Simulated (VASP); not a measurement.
LiTaO3, 10 atoms in the cell. The structure is trigonal, space group R3c (No. 161). Conventional cell: a = 5.139 Å, b = 5.139 Å, c = 13.765 Å, α = 90.00°, β = 90.00°, γ = 120.00°. Li (site symmetry 3) has 6 O at 2.01 to 2.36 Å within 2.7 Å. Within 2.6 Å of Ta (site symmetry 3) lie 6 O at 1.92 to 2.05 Å. Within 2.6 Å of O (site symmetry 1) lie 2 Ta at 1.92 to 2.05 Å and 2 Li at 2.01 to 2.36 Å.  This cell differs from its parent crystal: atoms moved along the polar distortion.

| Property | Result |
| --- | --- |
| Program | VASP 6.6.1 |
| Task | single point |
| Functional | LDA |
| Potentials or basis | VASP PAW LDA potentials, release 64 (Li_sv, Ta_pv, O) |
| Cutoff | 750 eV |
| k mesh | 6 × 6 × 6 |
| Occupations | gaussian, width 0.01 eV |
| Spin | no spin polarisation |
| Dipole correction | no |
| Further INCAR settings | ALGO = Normal; EDIFF = 1e-06; NBANDS = 43 |

Potentials or basis: VASP PAW LDA potentials, release 64 (Li_sv, Ta_pv, O).

Command:

```bash
$ cat potpaw_LDA.64/Li_sv/POTCAR potpaw_LDA.64/Ta_pv/POTCAR potpaw_LDA.64/O/POTCAR > POTCAR
$ mpirun -np 1 vasp_std > vasp.out
```

Hardware: 1 thread of AMD EPYC 9755 128-Core Processor (shared host).

Problem. How long does it take, and how much memory?

Solution. Wall time 10 min on 1 thread of AMD EPYC 9755 128-Core Processor, on a shared host, peak memory 0.36 GiB. Counts: scf iterations 14, k points 32.
